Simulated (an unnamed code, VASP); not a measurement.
**Li2O: VASP beside the unnamed code**

```
O Li
1.0
     0.00000    2.32685    2.32685
     2.32685    0.00000    2.32685
     2.32685    2.32685    0.00000
O Li
1 2
Direct
  0.00000 0.00000 0.00000
  0.25000 0.25000 0.25000
  0.75000 0.75000 0.75000
```

Alike in both runs: task single point; functional PBE; k mesh 10 × 10 × 10; occupations gaussian, width 0.025 eV; no spin polarisation.

```csv
,VASP,unnamed code
version,VASP 6.6.1,unnamed code
potentials or method,"VASP PAW PBE potentials, release 64 (O, Li_sv)",unnamed-code PAW
plane-wave cutoff (eV),750,420
valence electrons in the cell,12,12
```

```tsv
	VASP	unnamed code	unnamed code less VASP
gap on the k mesh at the Fermi level (eV)	4.94	4.95	+0.012
least direct gap on the mesh (eV)	5.11	5.11	-0.001
pressure (GPa)	-1.7	-1.4	+0.35
```

Cost of the runs:

- unnamed code: 0.29 s of wall time on 2 threads of an Intel Xeon 6975P-C (Granite Rapids), started by `dft run input.yaml --threads 2 --pin off --max-ram 5632MiB --backend cpu --events-out ev --progress --plain --runs-dir out`.

Each time is that of a single run on a host shared with other jobs, which can slow it. A run may also have computed things that aren't shown. The unnamed code was a development build.
